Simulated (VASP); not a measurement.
# ZrS2 in VASP: further runs

The runs below take ZrS2 through single point, with PBE+D3(BJ).

Program: VASP 6.6.1. These are calculated values, not measurements. Logs are shortened: lines on timing, memory, paths and dates and some standing lists are left out, and cuts for length are marked.

## (1) The cell of the first run

The cell holds a slab with vacuum, 3 atoms: a = 3.832 Å, b = 3.832 Å, c = 32.000 Å, α = 90.00°, β = 90.00°, γ = 120.00°.

## (2) Single point, PBE+D3(BJ)

Input file INCAR:

```
PREC     = Accurate       # precision mode
ENCUT    = 400            # plane-wave cutoff, eV
EDIFF    = 1E-6           # SCF threshold, eV
ISMEAR   = 0              # smearing method
SIGMA    = 0.02           # smearing width, eV
LREAL    = F              # projectors in reciprocal space
LASPH    = T              # aspherical terms in the spheres
NELM     = 120            # most SCF steps
ALGO     = Normal         # electronic algorithm
ISIF     = 2              # what is computed and relaxed
LWAVE    = F              # write WAVECAR
LCHARG   = T              # write CHGCAR
LDIPOL   = T            
IDIPOL   = 3            
DIPOL    = 0.5 0.5 0.500
GGA      = PE             # functional
IVDW     = 12             # dispersion correction
LELF     = T              # ELF
LVHAR    = T            
LVACPOTAV= T            
NBANDS   = 19             # bands
GGA_COMPAT= F            
NELMDL   = -8
```

Input file KPOINTS:

```
Automatic mesh
0
Gamma
  9 9 1
```

Input file POSCAR:

```
ZrS2
1.0
    3.8320000000      0.0000000000      0.0000000000
   -1.9160000000      3.3186093473      0.0000000000
    0.0000000000      0.0000000000     32.0000000000
Zr S
1 2
Direct
    0.0000000000      0.0000000000      0.5000000000
    0.3333333333      0.6666666667      0.5445937500
    0.6666666667      0.3333333333      0.4554062500
```

Potentials or basis: VASP PAW PBE potentials, release 64 (Zr_sv, S).

On the command line:

```sh
$ cat potpaw_PBE.64/Zr_sv/POTCAR potpaw_PBE.64/S/POTCAR > POTCAR
$ mpirun -np 1 vasp_std > vasp.out
```

OUTCAR:

```text
PREC = Accurate
   ENCUT = 400
   EDIFF = 1E-6
   ISMEAR = 0
   LREAL = F
   LASPH = T
   NELM = 120
   ISIF = 2
   GGA = PE
   IVDW = 12
   NELMDL = -8
 IVDW          = 12

 ion  position               nearest neighbor table
   1  0.000  0.000  0.500-   2 2.63   3 2.63   2 2.63   3 2.63   3 2.63   2 2.63
   2  0.333  0.667  0.545-   1 2.63   1 2.63   1 2.63
   3  0.667  0.333  0.455-   1 2.63   1 2.63   1 2.63

  LATTYP: Found a hexagonal cell.
 ALAT       =     3.8320000000
 C/A-ratio  =     8.3507306889

  Lattice vectors:

 A1 = (   3.8320000000,   0.0000000000,   0.0000000000)
 A2 = (  -1.9160000000,   3.3186093473,   0.0000000000)
 A3 = (   0.0000000000,   0.0000000000,  32.0000000000)

Analysis of symmetry for initial positions (statically):
=====================================================================
 Subroutine PRICEL returns:
 Original cell was already a primitive cell.

 Routine SETGRP: Setting up the symmetry group for a
 hexagonal supercell.

 Subroutine GETGRP returns: Found 12 space group operations
 (whereof 12 operations were pure point group operations)
 out of a pool of 24 trial point group operations.

The static configuration has the point symmetry D_3d.

Analysis of symmetry for dynamics (positions and initial velocities):
=====================================================================
 Subroutine PRICEL returns:
 Original cell was already a primitive cell.

 Routine SETGRP: Setting up the symmetry group for a
 hexagonal supercell.

 Subroutine GETGRP returns: Found 12 space group operations
 (whereof 12 operations were pure point group operations)
 out of a pool of 24 trial point group operations.

The dynamic configuration has the point symmetry D_3d.

 Subroutine INISYM returns: Found 12 space group operations
 (whereof 12 operations are pure point group operations),
 and found     1 'primitive' translations

----------------------------------------------------------------------------------------

                                     Primitive cell

  volume of cell :     406.9412

  direct lattice vectors                    reciprocal lattice vectors
     3.832000000  0.000000000  0.000000000     0.260960334  0.150665519  0.000000000
    -1.916000000  3.318609347  0.000000000     0.000000000  0.301331038  0.000000000
     0.000000000  0.000000000 32.000000000     0.000000000  0.000000000  0.031250000

  length of vectors
[... 76 lines left out ...]
   NFREE  =      0    steps in history (QN), initial steepest desc. (CG)
   ISIF   =      2    stress and relaxation
   ISYM   =      2    0-nonsym 1-usesym 2-fastsym
   POTIM  = 0.5000    time-step for ionic-motion
   TEBEG  =    0.0;   TEEND  =   0.0 temperature during run
   PSTRESS=    0.0 pullay stress
   NELECT =      24.0000    total number of electrons
   NUPDOWN=      -1.0000    fix difference up-down
   EMIN   =  10.00;   EMAX   =-10.00  energy-range for DOS
   EFERMI =   0.00;   METHOD = LEGACY
   ISMEAR =     0;   SIGMA  =   0.02  broadening in eV -4-tet -1-fermi 0-gaus
   EFERMI_NEDOS =   21; number of points for ismear=-14 and -15
   IALGO  =     38    algorithm
   IMIX   =      4    mixing-type and parameters
     AMIX     =   0.40;   BMIX     =  1.00
     AMIX_MAG =   1.60;   BMIX_MAG =  1.00
  volume/ion in A,a.u.               =     135.65       915.39
  Fermi-wavevector in a.u.,A,eV,Ry     =   0.637238  1.204204  5.524941  0.406072
  Thomas-Fermi vector in A             =   1.702176
   LORBIT       =      0    0 simple, 1 ext, 2 COOP (PROOUT), +10 PAW based schemes
   GGA     = PE    functional components
   LHFCALC =     F    Hartree Fock is set to
   AEXX    =    0.0000 exact exchange contribution
   IVDW    =    12    specifies the selected vdW correction
   LEPSILON=     F    determine dielectric tensor
   LRPA    =     F    only Hartree local field effects (RPA)
 non-spin polarized calculation
 Gauss-broadening in eV      SIGMA  =   0.02
  energy-cutoff  :      400.00
  volume of cell :      406.94
 maximum number of plane-waves:      7412
 NGX is ok and might be reduce to    28
   NGX = 13   NGY = 13   NGZ =105

 number of electron      24.0000000 magnetization

 dipolmoment           0.000000      0.000000     -0.000000 electrons x Angstroem

 Free energy of the ion-electron system (eV)
  ---------------------------------------------------
  ext. energy  EPLUGINS =         0.00000000
  ---------------------------------------------------
  free energy    TOTEN  =       -21.31417384 eV

  energy without entropy =      -21.31417384  energy(sigma->0) =      -21.31417384

 E-fermi :  -4.5801     XC(G=0):  -1.9944

 val. band max:       -4.7920220333   @ k =   0.0000   0.0000   0.0000
 cond. band min:      -3.3284657472   @ k =   0.4444  -0.0000   0.0000
 fundamental gap:      1.4635562861
 Fermi energy:        -4.5800623070

 k-point     1 :       0.0000    0.0000    0.0000
  band No.  band energies     occupation
      1     -53.8792      2.00000
      2     -31.8854      2.00000
      3     -31.7619      2.00000
      4     -31.7619      2.00000
      5     -16.7380      2.00000
      6     -15.6902      2.00000
[... 241 lines left out ...]
      6     -15.7654      2.00000
[... 11 lines left out ...]
     18       3.7975      0.00000
     19       4.1710      0.00000

------------------------ aborting loop because EDIFF is reached ----------------------------------------

 vacuum level on the upper side and lower side of the slab       (xc-potential included)        -0.112        -0.112

 Edisp (eV)   -0.66571

 E8    (eV) :    -0.3021

  FORCE on cell =-STRESS in cart. coord.  units (eV):
  Direction    XX          YY          ZZ          XY          YZ          ZX
  --------------------------------------------------------------------------------------
  -------------------------------------------------------------------------------------
  Total      -4.01038    -4.01038    -1.53299    -0.00000     0.00000     0.00000
  in kB     -15.78936   -15.78936    -6.03559    -0.00000     0.00000     0.00000
  external pressure =      -12.54 kB  Pullay stress =        0.00 kB

 VOLUME and BASIS-vectors are now :
 -----------------------------------------------------------------------------
  energy-cutoff  :      400.00
  volume of cell :      406.94
      direct lattice vectors                 reciprocal lattice vectors
     3.832000000  0.000000000  0.000000000     0.260960334  0.150665519  0.000000000
    -1.916000000  3.318609347  0.000000000     0.000000000  0.301331038  0.000000000
     0.000000000  0.000000000 32.000000000     0.000000000  0.000000000  0.031250000

 POSITION                                       TOTAL-FORCE (eV/Angst)
 -----------------------------------------------------------------------------------
      0.00000      0.00000     16.00000        -0.000000      0.000000      0.000000
     -0.00000      2.21241     17.42700         0.000000      0.000000     -0.522593
      1.91600      1.10620     14.57300         0.000000     -0.000000      0.522593
 -----------------------------------------------------------------------------------
    total drift:                                0.000000      0.000000      0.000000

  FREE ENERGIE OF THE ION-ELECTRON SYSTEM (eV)
  ---------------------------------------------------
  free  energy   TOTEN  =       -21.9798845460 eV

  energy  without entropy=      -21.9798845460  energy(sigma->0) =      -21.97988455

 vacuum level on the upper side and lower side of the slab         1.866         1.866
```

Wall time 2.5 min (1 thread of Intel Xeon (Emerald Rapids), shared host); peak memory 0.42 GiB.

Results:

```yaml
Free_energy: -21.9799 eV
Largest_force: 0.523 eV/Å
Band_gap_on_the_k_mesh: 1.46 eV (least direct gap 1.70 eV)
Dispersion_energy_per_atom: -0.222 eV
Ionisation_potential_of_the_upper_face: 6.66 eV
```

Forces in eV/Å, atoms in the order of the input:
```
Zr   0.000  0.000  0.000
S    0.000  0.000 -0.523
S    0.000  0.000  0.523
```

## (3) Single point, PBE+D3(BJ)

This run uses another cell than the first one.

Input file INCAR:

```
ALGO     = Normal         # electronic algorithm
DIPOL    = 0.5 0.5 0.500
EDIFF    = 1E-6           # SCF threshold, eV
ENCUT    = 400            # plane-wave cutoff, eV
GGA      = PE             # functional
GGA_COMPAT= False        
IDIPOL   = 3            
ISIF     = 2              # what is computed and relaxed
ISMEAR   = 0              # smearing method
IVDW     = 12             # dispersion correction
LASPH    = True           # aspherical terms in the spheres
LCHARG   = False          # write CHGCAR
LDIPOL   = True         
LREAL    = False          # projectors in reciprocal space
LWAVE    = False          # write WAVECAR
NBANDS   = 19             # bands
NELM     = 120            # most SCF steps
NELMDL   = -8           
PREC     = Accurate       # precision mode
SIGMA    = 0.02           # smearing width, eV
```

Input file KPOINTS:

```
k-points
0
Gamma
  9 9 1
```

Input file POSCAR:

```
ZrS2
1.0
    3.5880000000      0.0000000000      0.0000000000
   -1.7940000000      3.1072991488      0.0000000000
    0.0000000000      0.0000000000     32.0000000000
Zr S
1 2
Direct
    0.0000000000      0.0000000000      0.5000000000
    0.3333333333      0.6666666667      0.5436093750
    0.6666666667      0.3333333333      0.4563906250
```

Potentials or basis: VASP PAW PBE potentials, release 64 (Zr_sv, S).

On the command line:

```sh
$ cat potpaw_PBE.64/Zr_sv/POTCAR potpaw_PBE.64/S/POTCAR > POTCAR
$ mpirun -np 1 vasp_std > vasp.out
```

It took 84 s on 1 thread of Intel Xeon (Emerald Rapids), shared host; peak memory 0.35 GiB.

It converged, with:

```yaml
Free_energy: -22.0392 eV
Largest_force: 1.153 eV/Å
Band_gap_on_the_k_mesh: 1.21 eV (least direct gap 1.68 eV)
Dispersion_energy_per_atom: -0.258 eV
```

Forces on the atoms (eV/Å):
```
Zr   0.000  0.000  0.000
S    0.000  0.000  1.153
S    0.000  0.000 -1.153
```

Levels at points of the mesh, in eV from the valence-band top:
| k point | band 8 | band 9 | band 10 | band 11 | band 12 | band 13 | band 14 | band 15 | band 16 | band 17 |
| --- | --- | --- | --- | --- | --- | --- | --- | --- | --- | --- |
| (0.00, 0.00, 0.00) | -2.94 | -2.94 | -0.94 | 0.00 | 0.00 | 1.68 | 1.68 | 2.82 | 5.63 | 5.68 |
